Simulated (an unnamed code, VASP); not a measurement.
# One calculation of ZnCd2Te3, two programs

```xyz
6
Lattice="3.1390 1.8123 5.1580 -3.1390 1.8123 5.1580 0.0000 -3.6246 5.1580" Properties=species:S:1:pos:R:3 pbc="T T T"
Zn    0.0000    0.0000    7.7370
Cd    0.0000    0.0000    1.9293
Cd    0.0000    0.0000   13.5447
Te   -1.5695   -0.9062    5.1580
Te    0.0000    1.8123    5.1580
Te    1.5695   -0.9062    5.1580
```

Change from the starting cell: species swapped into the Nd2Al3Ga type (R-3m, No. 166).

Alike in both runs: task single point; functional PBE; k mesh 3 × 3 × 3; occupations gaussian, width 0.1 eV; no spin polarisation.

|  | VASP | unnamed code |
| --- | --- | --- |
| version | VASP 6.6.1 | unnamed code |
| potentials or method | VASP PAW PBE potentials, release 64 (Zn, Cd, Te) | scalar-relativistic, plane waves, PAW |
| plane-wave cutoff (eV) | 520 | 420 |
| valence electrons in the cell | 54 | 100 |

|  | VASP | unnamed code | unnamed code less VASP |
| --- | --- | --- | --- |
| gap on the k mesh at the Fermi level (eV) | none | none | - |
| pressure (GPa) | 0.4 | 0.4 | -0.02 |
| traceless stress, the component that is largest in VASP (GPa) | -4.06 | -4.09 | -0.030 |

A gap of «none» marks a metal or a gap that the smearing closes. The functional is the same, so the differences come from potentials, cutoffs and numerics. VASP's potentials hold 54 valence electrons a cell and the unnamed code's 100, so a difference there can come from the potentials and not from the codes.

The k mesh is coarse, so the values compare programs but aren't converged. Spin-orbit coupling is off throughout.

Cost of the runs:

|  | VASP | unnamed code |
| --- | --- | --- |
| wall time | not given | 5.2 s |
| run on | 1 core | 1 thread |
| processor | Intel Xeon 6975P-C (Granite Rapids) | Arm Neoverse V1 |
| launch command | `mpirun -np 1 vasp_std > vasp.out` | `dft run input.yaml --threads 1 --pin off --max-ram 2560MiB --backend cpu --events-out ev --progress --plain --runs-dir out` |

Each time is that of a single run on a host shared with other jobs, which can slow it. A run may also have computed things that aren't shown. The unnamed code was a development build. These times show the scale of the cost.
